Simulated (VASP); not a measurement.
# Mg3Mn (Pm-3m) in VASP: single point with PBEsol

Aim: the single point of Mg3Mn with PBEsol.

Everything below comes from runs of VASP 6.6.1. Logs are shortened: lines on timing, memory, paths and dates and some standing lists are left out, and cuts for length are marked.

### 1 The cell of the first run

It takes space group Pm-3m (No. 221, cubic). Conventional cell: a = 4.298 Å, b = 4.298 Å, c = 4.298 Å, α = 90.00°, β = 90.00°, γ = 90.00°. Within 4.0 Å of Mg (site symmetry 4/mmm) lie 8 Mg at 3.04 Å and 4 Mn at 3.04 Å. Within 4.0 Å of Mn (site symmetry m-3m) lie 12 Mg at 3.04 Å.

### 2 Single point, PBEsol, collinear spin, ferromagnetic start

Contents of INCAR:

```
SYSTEM = Mg3Mn
ALGO     = Normal         ! electronic algorithm
EDIFF    = 1E-6           ! SCF threshold, eV
ENCUT    = 600            ! plane-wave cutoff, eV
GGA      = PS             ! functional
GGA_COMPAT= .FALSE.      
ISIF     = 2              ! what is computed and relaxed
ISMEAR   = 0              ! smearing method
ISPIN    = 2              ! spin polarisation
LASPH    = .TRUE.         ! aspherical terms in the spheres
LCHARG   = .FALSE.        ! write CHGCAR
LMAXMIX  = 4              ! l up to which the mixer works
LORBIT   = 11             ! projections on sites
LREAL    = .FALSE.        ! projectors in reciprocal space
LWAVE    = .FALSE.        ! write WAVECAR
MAGMOM   = 0 0 0 4        ! initial moments
NBANDS   = 22             ! bands
NELM     = 200            ! most SCF steps
PREC     = Accurate       ! precision mode
SIGMA    = 0.1            ! smearing width, eV
```

Contents of KPOINTS:

```
k-points
0
G
  4 4 4
  0 0 0
```

Contents of POSCAR:

```
Mg3Mn
1.0
    4.2975710000      0.0000000000      0.0000000000
    0.0000000000      4.2975710000      0.0000000000
    0.0000000000      0.0000000000      4.2975710000
Mg Mn
3 1
Direct
    0.5000000000      0.5000000000      0.0000000000
    0.0000000000      0.5000000000      0.5000000000
    0.5000000000      0.0000000000      0.5000000000
    0.0000000000      0.0000000000      0.0000000000
```

Potentials or basis: VASP PAW PBE potentials, release 64 (Mg, Mn_pv).

Started as:

```bash
$ cat potpaw_PBE.64/Mg/POTCAR potpaw_PBE.64/Mn_pv/POTCAR > POTCAR
$ mpirun -np 1 vasp_std > vasp.out
```

OUTCAR:

```text
SYSTEM = Mg3Mn
   EDIFF = 1E-6
   ENCUT = 600
   GGA = PS
   ISIF = 2
   ISMEAR = 0
   ISPIN = 2
   LASPH = .TRUE.
   LORBIT = 11
   LREAL = .FALSE.
   NELM = 200
   PREC = Accurate

 ion  position               nearest neighbor table
   1  0.500  0.500  0.000-   2 3.04   3 3.04   4 3.04   2 3.04   3 3.04   3 3.04   4 3.04   3 3.04
                             2 3.04   4 3.04   2 3.04   4 3.04
   2  0.000  0.500  0.500-   1 3.04   3 3.04   4 3.04   1 3.04   4 3.04   3 3.04   4 3.04   4 3.04
                             1 3.04   3 3.04   1 3.04   3 3.04
   3  0.500  0.000  0.500-   1 3.04   2 3.04   4 3.04   1 3.04   4 3.04   1 3.04   2 3.04   1 3.04
                             2 3.04   4 3.04   4 3.04   2 3.04
   4  0.000  0.000  0.000-   1 3.04   2 3.04   3 3.04   2 3.04   3 3.04   1 3.04   2 3.04   2 3.04
                             1 3.04   3 3.04   3 3.04   1 3.04

  LATTYP: Found a simple cubic cell.
 ALAT       =     4.2975710000

  Lattice vectors:

 A1 = (   4.2975710000,   0.0000000000,   0.0000000000)
 A2 = (   0.0000000000,   4.2975710000,   0.0000000000)
 A3 = (   0.0000000000,   0.0000000000,   4.2975710000)

Analysis of symmetry for initial positions (statically):
=====================================================================
 Subroutine PRICEL returns:
 Original cell was already a primitive cell.

 Routine SETGRP: Setting up the symmetry group for a
 simple cubic supercell.

 Subroutine GETGRP returns: Found 48 space group operations
 (whereof 48 operations were pure point group operations)
 out of a pool of 48 trial point group operations.

The static configuration has the point symmetry O_h .

Analysis of symmetry for dynamics (positions and initial velocities):
=====================================================================
 Subroutine PRICEL returns:
 Original cell was already a primitive cell.

 Routine SETGRP: Setting up the symmetry group for a
 simple cubic supercell.

 Subroutine GETGRP returns: Found 48 space group operations
 (whereof 48 operations were pure point group operations)
 out of a pool of 48 trial point group operations.

The dynamic configuration has the point symmetry O_h .

Analysis of structural, dynamic, and magnetic symmetry:
=====================================================================
 Subroutine PRICEL returns:
 Original cell was already a primitive cell.

 Routine SETGRP: Setting up the symmetry group for a
 simple cubic supercell.

 Subroutine GETGRP returns: Found 48 space group operations
[... 120 lines left out ...]
   IVDW    =     0    specifies the selected vdW correction
   LEPSILON=     F    determine dielectric tensor
   LRPA    =     F    only Hartree local field effects (RPA)
 spin polarized calculation
 Gauss-broadening in eV      SIGMA  =   0.10
  energy-cutoff  :      600.00
  volume of cell :       79.37
 maximum number of plane-waves:      2680
 NGX is ok and might be reduce to    36

 number of electron      18.9999999 magnetization       3.8709205

 Free energy of the ion-electron system (eV)
  ---------------------------------------------------
  ext. energy  EPLUGINS =         0.00000000
  ---------------------------------------------------
  free energy    TOTEN  =       -13.83769598 eV

  energy without entropy =      -13.82243606  energy(sigma->0) =      -13.83006602

 E-fermi :   3.5616     XC(G=0):  -9.4234

 val. band max:        3.5352794358   @ k =   0.5000   0.0000   0.0000
 cond. band min:       3.6551616087   @ k =   0.2500   0.2500   0.2500
 fundamental gap:      0.1198821729
 Fermi energy:         3.5615988813

 spin component 1

 k-point     1 :       0.0000    0.0000    0.0000
  band No.  band energies     occupation
      1     -46.1722      1.00000
      2     -46.1722      1.00000
      3     -46.1722      1.00000
      4      -3.6832      1.00000
      5       0.6829      1.00000
      6       0.6829      1.00000
[... 229 lines left out ...]
     20      16.8145      0.00000
     21      16.8145      0.00000
 Fermi energy:         3.5615988813

 spin component 2

 k-point     1 :       0.0000    0.0000    0.0000
  band No.  band energies     occupation
      1     -42.3562      1.00000
      2     -42.3562      1.00000
      3     -42.3562      1.00000
      4      -3.4866      1.00000
      5       2.9507      1.00000
      6       2.9507      1.00000
[... 229 lines left out ...]
     20      17.0377      0.00000
     21      17.0377      0.00000
 [bands above 21 left out]

------------------------ aborting loop because EDIFF is reached ----------------------------------------

  FORCE on cell =-STRESS in cart. coord.  units (eV):
  Direction    XX          YY          ZZ          XY          YZ          ZX
  --------------------------------------------------------------------------------------
  -------------------------------------------------------------------------------------
  Total       -0.6690178     -0.6690178     -0.6690178     -0.0000000     -0.0000000     -0.0000000
  in kB      -13.5045178    -13.5045178    -13.5045178     -0.0000000     -0.0000000     -0.0000000
  external PRESSURE =     -13.5045178 kB  Pullay stress =       0.0000000 kB

 VOLUME and BASIS-vectors are now :
 -----------------------------------------------------------------------------
  energy-cutoff  :      600.00
  volume of cell :       79.37
      direct lattice vectors                 reciprocal lattice vectors
     4.297571000  0.000000000  0.000000000     0.232689582  0.000000000  0.000000000
     0.000000000  4.297571000  0.000000000     0.000000000  0.232689582  0.000000000
     0.000000000  0.000000000  4.297571000     0.000000000  0.000000000  0.232689582

 POSITION                                       TOTAL-FORCE (eV/Angst)
 -----------------------------------------------------------------------------------
      2.14879      2.14879      0.00000         0.000000      0.000000      0.000000
      0.00000      2.14879      2.14879         0.000000      0.000000      0.000000
      2.14879      0.00000      2.14879         0.000000      0.000000      0.000000
      0.00000      0.00000      0.00000         0.000000      0.000000      0.000000
 -----------------------------------------------------------------------------------
    total drift:                               -0.000000     -0.000000     -0.000000

  FREE ENERGIE OF THE ION-ELECTRON SYSTEM (eV)
  ---------------------------------------------------
  free  energy   TOTEN  =       -13.8376959755 eV

  energy  without entropy=      -13.8224360606  energy(sigma->0) =      -13.83006602

 total charge

# of ion       s       p       d       tot
------------------------------------------
    1        0.210   0.146   0.016   0.372
    2        0.210   0.146   0.016   0.372
    3        0.210   0.146   0.016   0.372
    4        0.300   6.160   4.954  11.415
--------------------------------------------------
tot          0.931   6.597   5.003  12.530

 magnetization (x)

# of ion       s       p       d       tot
------------------------------------------
    1       -0.016  -0.001   0.001  -0.016
    2       -0.016  -0.001   0.001  -0.016
    3       -0.016  -0.001   0.001  -0.016
    4        0.050   0.033   3.616   3.699
--------------------------------------------------
tot          0.002   0.031   3.617   3.650
```

OSZICAR:

```text
N       E                     dE             d eps       ncg     rms          rms(c)
DAV:   1     0.898635718788E+02    0.89864E+02   -0.98367E+03   992   0.807E+02
DAV:   2    -0.118440733866E+02   -0.10171E+03   -0.96523E+02   916   0.206E+02
DAV:   3    -0.150210541036E+02   -0.31770E+01   -0.31461E+01  1106   0.393E+01
DAV:   4    -0.150586432181E+02   -0.37589E-01   -0.37579E-01   988   0.416E+00
DAV:   5    -0.150595281378E+02   -0.88492E-03   -0.88491E-03  1080   0.650E-01    0.109E+01
DAV:   6    -0.192004676864E+02   -0.41409E+01   -0.24505E+01   994   0.407E+01    0.313E+01
DAV:   7    -0.136782825051E+02    0.55222E+01   -0.17015E+01   994   0.334E+01    0.589E+00
DAV:   8    -0.138051349057E+02   -0.12685E+00   -0.34041E-01   964   0.405E+00    0.328E+00
DAV:   9    -0.138401732540E+02   -0.35038E-01   -0.17526E-01   976   0.294E+00    0.133E+00
DAV:  10    -0.138408356158E+02   -0.66236E-03   -0.13287E-02  1006   0.777E-01    0.623E-01
DAV:  11    -0.138374299085E+02    0.34057E-02   -0.70122E-03   976   0.620E-01    0.157E-01
DAV:  12    -0.138376353694E+02   -0.20546E-03   -0.99383E-04   976   0.157E-01    0.117E-01
DAV:  13    -0.138376983151E+02   -0.62946E-04   -0.11839E-04   964   0.984E-02    0.383E-02
DAV:  14    -0.138376955307E+02    0.27844E-05   -0.32848E-05  1060   0.448E-02    0.111E-02
DAV:  15    -0.138376959755E+02   -0.44484E-06   -0.73471E-06   970   0.208E-02
   1 F= -.13837696E+02 E0= -.13830066E+02  d E =-.152599E-01  mag=     3.8705
```

Run time: 38 s. Hardware: 1 thread of AMD EPYC 7R13 (Zen 3), shared host; peak memory 0.22 GiB.

What came out:

```
Free energy                                           : -13.8377 eV
Pressure                                              : -1.4 GPa
Net moment                                            : 3.87 μB per cell
Site moments                                          : Mg -0.02; Mn +3.70 μB
Valence electrons inside the program's atomic spheres : Mg 0.37; Mn 11.41
```

Levels at points of the mesh, in eV from the Fermi level:
Spin up:
```tsv
k point	band 8	band 9	band 10	band 11	band 12	band 13	band 14	band 15	band 16	band 17
(0.00, 0.00, 0.00)	-2.40	-2.40	0.19	0.19	0.19	1.00	2.95	2.95	7.95	7.95
(0.50, 0.00, 0.00)	-2.62	-2.37	-2.18	2.06	2.06	2.31	2.78	2.78	4.20	4.79
(0.50, 0.50, 0.00)	-2.55	-2.55	-2.21	-2.02	-1.43	3.62	3.96	5.02	5.02	5.43
(0.50, 0.50, 0.50)	-2.21	-1.79	-1.39	-1.39	-1.39	-1.07	0.56	0.56	0.56	12.59
```
Spin down:
| k point | band 3 | band 4 | band 5 | band 6 | band 7 | band 8 | band 9 | band 10 | band 11 | band 12 |
| --- | --- | --- | --- | --- | --- | --- | --- | --- | --- | --- |
| (0.00, 0.00, 0.00) | -45.92 | -7.05 | -0.61 | -0.61 | 0.36 | 0.36 | 0.36 | 0.78 | 0.78 | 0.78 |
| (0.50, 0.00, 0.00) | -45.92 | -5.10 | -4.93 | -0.23 | -0.03 | -0.03 | 0.86 | 1.10 | 2.38 | 2.38 |
| (0.50, 0.50, 0.00) | -45.92 | -3.50 | -3.01 | -3.01 | -2.88 | 0.33 | 0.33 | 0.98 | 1.19 | 1.32 |
| (0.50, 0.50, 0.50) | -45.92 | -1.70 | -1.70 | -1.70 | -1.66 | -1.24 | -1.24 | -1.24 | -0.06 | 1.20 |

Caveat: the k points lie up to 0.37 Å⁻¹ apart; the PAW data sets were made with another functional, which shifts forces and pressure a little.
